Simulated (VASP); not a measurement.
Wanted: the native input for a VASP 6.6.1 run.

| Item | Value |
| --- | --- |
| Task | single point |
| Functional | PBE |
| Potentials or basis | VASP PAW PBE potentials, release 64 (Mn_pv, S) |
| Cutoff | 500 eV |
| k mesh | 12 × 12 × 12 |
| Occupations | gaussian, width 0.05 eV |
| Spin | no spin polarisation |
| Dipole correction | no |
| Further INCAR settings | ALGO = Normal; EDIFF = 1e-06; NBANDS = 16 |

The structure of MnS lies in POSCAR:

```
MnS
1.0
    0.0000000000      2.4278361185      2.4278361185
    2.4278361185      0.0000000000      2.4278361185
    2.4278361185      2.4278361185      0.0000000000
Mn S
1 1
Direct
    0.0000000000      0.0000000000      0.0000000000
    0.5000000000      0.5000000000      0.5000000000
```

One way to write it, as run:

INCAR

```
SYSTEM = MnS
ALGO = Normal
EDIFF = 1E-6
ENCUT = 500
GGA = PE
GGA_COMPAT = .FALSE.
ISIF = 2
ISMEAR = 0
LASPH = .TRUE.
LCHARG = .FALSE.
LREAL = .FALSE.
LWAVE = .FALSE.
NBANDS = 16
NELM = 120
PREC = Accurate
SIGMA = 0.05
```

KPOINTS

```
k-points
0
G
  12 12 12
  0 0 0
```

Potentials or basis: VASP PAW PBE potentials, release 64 (Mn_pv, S).

Launch:

```sh
$ cat potpaw_PBE.64/Mn_pv/POTCAR potpaw_PBE.64/S/POTCAR > POTCAR
$ mpirun -np 1 vasp_std > vasp.out
```

It gave:

```json
{"Pressure": "-12.4 GPa", "Band gap on the k mesh": "zero (an odd number of electrons rules out a gap without spin polarisation)"}
```

Caveat: the cell stands under tension; the run has no spin polarisation; semilocal functionals often make such compounds metallic where correlation or magnetic order opens a gap, which also shifts bond lengths.

Run time: 40 s on 1 thread of AMD EPYC 7R43 64-Core Processor (Zen 3), with other jobs on the host, peak memory 0.13 GiB.
